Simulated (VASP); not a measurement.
A run of VASP 6.6.1:

The input INCAR:

```
PREC = Accurate
ENCUT = 500
EDIFF = 1E-6
ISMEAR = 0
SIGMA = 0.02
LREAL = False
LASPH = True
NELM = 120
ALGO = Normal
ISIF = 2
LWAVE = False
LCHARG = True
GGA = PE
LELF = True
LVHAR = True
NBANDS = 15
GGA_COMPAT = False
```

Contents of KPOINTS:

```
Automatic mesh
0
Gamma
  6 6 6
```

The input POSCAR:

```
CaSe
1.0
    0.0000000000      3.1916075089      3.1916075089
    3.1916075089      0.0000000000      3.1916075089
    3.1916075089      3.1916075089      0.0000000000
Ca Se
1 1
Direct
    0.0000000000      0.0000000000      0.0000000000
    0.2500000000      0.2500000000      0.2500000000
```

Potentials or basis: VASP PAW PBE potentials, release 64 (Ca_sv, Se).

Launch:

```console
$ cat potpaw_PBE.64/Ca_sv/POTCAR potpaw_PBE.64/Se/POTCAR > POTCAR
$ mpirun -np 1 vasp_std > vasp.out
```

Hardware: 1 thread of Intel(R) Xeon(R) Platinum 8375C CPU @ 2.90GHz (Ice Lake) (shared host).

Q: Estimate the wall time of this run.

A: It took 20 s on 1 thread of Intel(R) Xeon(R) Platinum 8375C CPU @ 2.90GHz (Ice Lake), with other jobs on the host, peak memory 0.2 GiB. Counts: scf iterations 14, k points 16.
